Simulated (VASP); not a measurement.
# MgI2 (P1) in VASP: single point with r2SCAN

Aim: the single point of MgI2 with r2SCAN.

Program: VASP 6.6.1. These are calculated values, not measurements. Logs are shortened: lines on timing, memory, paths and dates and some standing lists are left out, and cuts for length are marked.

### Step 1. The cell of the first run

The typed cell holds 3 atoms: a = 5.260 Å, b = 5.260 Å, c = 5.260 Å, α = 60.00°, β = 60.00°, γ = 60.00°.

### Step 2. Single point, r2SCAN

POSCAR

```
MgI2
1.0
    0.0000000000      3.7191390000      3.7191390000
    3.7191390000      0.0000000000      3.7191390000
    3.7191390000      3.7191390000      0.0000000000
Mg I
1 2
Direct
   -0.0124999361      0.0006138518     -0.0312408329
    0.2518090881      0.2651350218      0.2438360061
    0.7570275002      0.7488382392      0.7567693759
```

INCAR.step1

```
SYSTEM = MgI2
  ALGO = Normal
  EDIFF = 1E-4
  ENCUT = 520
  GGA = PE
  ISMEAR = -1
  LASPH = .True.
  LCHARG = .False.
  LREAL = .False.
  LWAVE = .True.
  NBANDS = 15
  NELM = 60
  PREC = Accurate
  SIGMA = 0.02
```

INCAR.step2

```
SYSTEM = MgI2
  ALGO = Normal
  EDIFF = 1E-6
  ENCUT = 520
  ISIF = 2
  ISMEAR = -1
  ISTART = 1
  LASPH = .True.
  LCHARG = .False.
  LMIXTAU = .True.
  LREAL = .False.
  LWAVE = .False.
  METAGGA = R2SCAN
  NBANDS = 15
  NELM = 60
  PREC = Accurate
  SIGMA = 0.02
```

KPOINTS

```
k-points
0
Gamma
  4 4 4
  0 0 0
```

Potentials or basis: VASP PAW PBE potentials, release 64 (Mg, I).

Launch:

```bash
> cat potpaw_PBE.64/Mg/POTCAR potpaw_PBE.64/I/POTCAR > POTCAR
> cp INCAR.step1 INCAR
> mpirun -np 1 vasp_std > vasp.out
> cp INCAR.step2 INCAR
> mpirun -np 1 vasp_std > vasp.out
```

OUTCAR:

```text
SYSTEM = MgI2
   EDIFF = 1E-6
   ENCUT = 520
   ISIF = 2
   ISMEAR = -1
   ISTART = 1
   LASPH = .True.
   LREAL = .False.
   METAGGA = R2SCAN
   NELM = 60
   PREC = Accurate

 ion  position               nearest neighbor table
   1  0.988  0.001  0.969-   3 2.98   2 3.12   2 3.17   2 3.17   3 3.22   3 3.31   3 3.39   2 3.45

   2  0.252  0.265  0.244-   1 3.12   1 3.17   1 3.17   1 3.45
   3  0.757  0.749  0.757-   1 2.98   1 3.22   1 3.31   1 3.39

  LATTYP: Found a face centered cubic cell.
 ALAT       =     7.4382780000

  Lattice vectors:

 A1 = (   0.0000000000,   3.7191390000,   3.7191390000)
 A2 = (   3.7191390000,   0.0000000000,   3.7191390000)
 A3 = (   3.7191390000,   3.7191390000,   0.0000000000)

Analysis of symmetry for initial positions (statically):
=====================================================================
 Subroutine PRICEL returns:
 Original cell was already a primitive cell.

 Routine SETGRP: Setting up the symmetry group for a
 face centered cubic supercell.

 Subroutine GETGRP returns: Found  1 space group operations
 (whereof  1 operations were pure point group operations)
 out of a pool of 48 trial point group operations.

The static configuration has the point symmetry C_1 .

Analysis of symmetry for dynamics (positions and initial velocities):
=====================================================================
 Subroutine PRICEL returns:
 Original cell was already a primitive cell.

 Routine SETGRP: Setting up the symmetry group for a
 face centered cubic supercell.

 Subroutine GETGRP returns: Found  1 space group operations
 (whereof  1 operations were pure point group operations)
 out of a pool of 48 trial point group operations.

The dynamic configuration has the point symmetry C_1 .

 Subroutine INISYM returns: Found  1 space group operations
 (whereof  1 operations are pure point group operations),
 and found     1 'primitive' translations

----------------------------------------------------------------------------------------

                                     Primitive cell

  volume of cell :     102.8862

  direct lattice vectors                    reciprocal lattice vectors
     0.000000000  3.719139000  3.719139000    -0.134439718  0.134439718  0.134439718
     3.719139000  0.000000000  3.719139000     0.134439718 -0.134439718  0.134439718
     3.719139000  3.719139000  0.000000000     0.134439718  0.134439718 -0.134439718

  length of vectors
     5.259656814  5.259656814  5.259656814     0.232856423  0.232856423  0.232856423

  position of ions in fractional coordinates (direct lattice)
     0.987500064  0.000613852  0.968759167
     0.251809088  0.265135022  0.243836006
     0.757027500  0.748838239  0.756769376

  ion indices of the primitive-cell ions
   primitive index   ion index
                 1           1
                 2           2
                 3           3

----------------------------------------------------------------------------------------

 KPOINTS: k-points

Automatic generation of k-mesh.
 Grid dimensions read from file:
 generate k-points for:    4    4    4

 Generating k-lattice:

  Cartesian coordinates                     Fractional coordinates (reciprocal lattice)
    -0.033609930  0.033609930  0.033609930     0.250000000  0.000000000  0.000000000
     0.033609930 -0.033609930  0.033609930     0.000000000  0.250000000  0.000000000
     0.033609930  0.033609930 -0.033609930     0.000000000  0.000000000  0.250000000

  Length of vectors
     0.058214106  0.058214106  0.058214106

  Shift w.r.t. Gamma in fractional coordinates (k-lattice)
     0.000000000  0.000000000  0.000000000

 Subroutine IBZKPT returns following result:
 ===========================================

 Found     36 irreducible k-points:

 Following reciprocal coordinates:
            Coordinates               Weight
  0.000000  0.000000  0.000000      1.000000
  0.250000  0.000000  0.000000      2.000000
  0.000000  0.250000  0.000000      2.000000
  0.000000  0.000000  0.250000      2.000000
  0.250000  0.250000  0.250000      2.000000
  0.500000  0.000000  0.000000      1.000000
[... 16 lines left out ...]
  0.250000  0.500000  0.500000      2.000000
  0.500000  0.000000  0.250000      2.000000
 [... further k-points ...]
   k-points           NKPTS =     36   k-points in BZ     NKDIM =     36   number of bands    NBANDS=     15
   number of dos      NEDOS =    301   number of ions     NIONS =      3
   total plane-waves  NPLWV =  64000
   dimension x,y,z NGX =    40 NGY =   40 NGZ =   40
   dimension x,y,z NGXF=    80 NGYF=   80 NGZF=   80
   ions per type =               1   2
   NGX,Y,Z   is equivalent  to a cutoff of  12.64, 12.64, 12.64 a.u.
   NGXF,Y,Z  is equivalent  to a cutoff of  25.29, 25.29, 25.29 a.u.
 SYSTEM =  MgI2
   PREC   = accura    normal or accurate (medium, high low for compatibility)
   ISTART =      1    job   : 0-new  1-cont  2-samecut
   ICHARG =      0    charge: 1-file 2-atom 10-const
   ISPIN  =      1    spin polarized calculation?
   LNONCOLLINEAR =      F non collinear calculations
   LSORBIT =      F    spin-orbit coupling
   LASPH  =      T    aspherical Exc in radial PAW
   ENCUT  =  520.0 eV  38.22 Ry    6.18 a.u.   9.78  9.78  9.78*2*pi/ulx,y,z
   NELM   =     60;   NELMIN=  2; NELMDL=  0     # of ELM steps
   EDIFF  = 0.1E-05   stopping-criterion for ELM
   LREAL  =      F    real-space projection
   EDIFFG = 0.1E-04   stopping-criterion for IOM
   NSW    =      0    number of steps for IOM
   IBRION =     -1    ionic relax: 0-MD 1-quasi-New 2-CG
   NFREE  =      0    steps in history (QN), initial steepest desc. (CG)
   ISIF   =      2    stress and relaxation
   ISYM   =      2    0-nonsym 1-usesym 2-fastsym
   POTIM  = 0.5000    time-step for ionic-motion
   TEBEG  =    0.0;   TEEND  =   0.0 temperature during run
   PSTRESS=    0.0 pullay stress
   NELECT =      16.0000    total number of electrons
   NUPDOWN=      -1.0000    fix difference up-down
   EMIN   =  10.00;   EMAX   =-10.00  energy-range for DOS
   EFERMI =   0.00;   METHOD = LEGACY
   ISMEAR =    -1;   SIGMA  =   0.02  broadening in eV -4-tet -1-fermi 0-gaus
   EFERMI_NEDOS =   21; number of points for ismear=-14 and -15
   IALGO  =     38    algorithm
   IMIX   =      4    mixing-type and parameters
     AMIX     =   0.40;   BMIX     =  1.00
     AMIX_MAG =   1.60;   BMIX_MAG =  1.00
  volume/ion in A,a.u.               =      34.30       231.44
  Fermi-wavevector in a.u.,A,eV,Ry     =   0.880364  1.663647 10.545077  0.775041
  Thomas-Fermi vector in A             =   2.000714
   LORBIT       =      0    0 simple, 1 ext, 2 COOP (PROOUT), +10 PAW based schemes
   METAGGA = R2SCAN    functional components
   LHFCALC =     F    Hartree Fock is set to
   AEXX    =    0.0000 exact exchange contribution
   IVDW    =     0    specifies the selected vdW correction
   LEPSILON=     F    determine dielectric tensor
   LRPA    =     F    only Hartree local field effects (RPA)
 non-spin polarized calculation
  energy-cutoff  :      520.00
  volume of cell :      102.89
 maximum number of plane-waves:      2788
   NGX = 19   NGY = 19   NGZ = 19

 number of electron      16.0000000 magnetization

 Free energy of the ion-electron system (eV)
  ---------------------------------------------------
  ext. energy  EPLUGINS =         0.00000000
  ---------------------------------------------------
  free energy    TOTEN  =       -55.44253277 eV

  energy without entropy =      -55.44253277  energy(sigma->0) =      -55.44253277

 E-fermi :   3.8058     XC(G=0):  -8.5977

 val. band max:        3.3776287956   @ k =   0.5000   0.5000   0.0000
 cond. band min:       4.7567202081   @ k =   0.0000   0.0000   0.0000
 fundamental gap:      1.3790914125
 Fermi energy:         3.8058471605

 k-point     1 :       0.0000    0.0000    0.0000
  band No.  band energies     occupation
      1     -10.1818      2.00000
      2      -8.3710      2.00000
      3       0.1001      2.00000
      4       0.1448      2.00000
      5       0.1507      2.00000
      6       2.0717      2.00000
      7       2.1710      2.00000
      8       2.2171      2.00000
      9       4.7567      0.00000
     10       6.7382      0.00000
     11       6.7958      0.00000
     12       6.9297      0.00000
     13       9.0117      0.00000
     14       9.0568      0.00000
     15      10.1924      0.00000

 k-point     2 :       0.2500    0.0000    0.0000
  band No.  band energies     occupation
      1      -9.9356      2.00000
      2      -8.6552      2.00000
      3       0.0393      2.00000
      4       0.2215      2.00000
      5       0.2845      2.00000
      6       1.2104      2.00000
      7       1.5962      2.00000
      8       1.6748      2.00000
      9       5.9117      0.00000
     10       7.4451      0.00000
     11       7.5631      0.00000
     12       7.8578      0.00000
     13      10.2077      0.00000
     14      10.2629      0.00000
     15      11.5651      0.00000

 k-point     3 :       0.0000    0.2500    0.0000
  band No.  band energies     occupation
      1      -9.9357      2.00000
      2      -8.6532      2.00000
      3      -0.0233      2.00000
      4       0.2467      2.00000
      5       0.2800      2.00000
      6       1.1621      2.00000
      7       1.6712      2.00000
      8       1.6837      2.00000
      9       6.0450      0.00000
     10       7.4220      0.00000
     11       7.4899      0.00000
     12       7.8469      0.00000
     13      10.2327      0.00000
     14      10.2459      0.00000
     15      11.5126      0.00000
[... 343 lines left out ...]
 k-point    23 :       0.2500    0.5000    0.5000
  band No.  band energies     occupation
      1      -9.4872      2.00000
      2      -9.0602      2.00000
      3      -1.2338      2.00000
      4      -0.3605      2.00000
      5      -0.2857      2.00000
      6       1.8989      2.00000
      7       2.1294      2.00000
      8       2.5473      2.00000
      9       5.7184      0.00000
     10       8.4500      0.00000
     11       9.4845      0.00000
     12       9.7053      0.00000
     13      10.1775      0.00000
     14      10.9469      0.00000
     15      11.8701      0.00000

 k-point    24 :       0.5000    0.0000    0.2500
  band No.  band energies     occupation
      1      -9.4850      2.00000
      2      -9.0637      2.00000
      3      -1.1896      2.00000
      4      -0.4006      2.00000
      5      -0.2947      2.00000
      6       1.9464      2.00000
      7       2.0847      2.00000
      8       2.5503      2.00000
      9       5.6977      0.00000
     10       8.4556      0.00000
     11       9.5255      0.00000
     12       9.6964      0.00000
     13      10.1306      0.00000
     14      10.9610      0.00000
     15      11.8329      0.00000

 [... further k-points ...]

------------------------ aborting loop because EDIFF is reached ----------------------------------------

  FORCE on cell =-STRESS in cart. coord.  units (eV):
  Direction    XX          YY          ZZ          XY          YZ          ZX
  --------------------------------------------------------------------------------------
  -------------------------------------------------------------------------------------
  Total        0.7394695      0.8522941      0.7415680      0.1821866      0.1192091      0.0018143
  in kB       11.5152570     13.2721968     11.5479356      2.8370679      1.8563621      0.0282532
  external PRESSURE =      12.1117965 kB  Pullay stress =       0.0000000 kB

 VOLUME and BASIS-vectors are now :
 -----------------------------------------------------------------------------
  energy-cutoff  :      520.00
  volume of cell :      102.89
      direct lattice vectors                 reciprocal lattice vectors
     0.000000000  3.719139000  3.719139000    -0.134439718  0.134439718  0.134439718
     3.719139000  0.000000000  3.719139000     0.134439718 -0.134439718  0.134439718
     3.719139000  3.719139000  0.000000000     0.134439718  0.134439718 -0.134439718

 POSITION                                       TOTAL-FORCE (eV/Angst)
 -----------------------------------------------------------------------------------
      3.60523      7.27560      3.67493         0.012025      0.000382      0.023272
      1.89293      1.84337      1.92259        -0.007146      0.157106     -0.054326
      5.59956      5.63002      5.60052        -0.004878     -0.157489      0.031054
 -----------------------------------------------------------------------------------
    total drift:                                0.000492      0.001274     -0.000446

  FREE ENERGIE OF THE ION-ELECTRON SYSTEM (eV)
  ---------------------------------------------------
  free  energy   TOTEN  =       -55.4425327667 eV

  energy  without entropy=      -55.4425327667  energy(sigma->0) =      -55.44253277
```

Wall time 3.4 min (1 thread of Intel Xeon Platinum 8259CL at 2.50GHz (Skylake/Cascade Lake), shared host); peak memory 0.28 GiB.

What came out:

```yaml
Free_energy: -55.4425 eV
Pressure: 1.2 GPa
Largest_force: 0.166 eV/Å
Band_gap_on_the_k_mesh: 1.38 eV (least direct gap 1.42 eV)
```

Forces on the atoms (eV/Å):
```
Mg   0.012  0.000  0.023
I   -0.007  0.157 -0.054
I   -0.005 -0.157  0.031
```

Caveat: the atoms stand as in a frame of molecular dynamics; the structure was generated, so it needn't be the stable form of MgI2; the PAW data sets were made with another functional, which shifts forces and pressure a little; spin-orbit coupling is left out, which moves the levels of the heavy elements. A k mesh can miss the band edges.
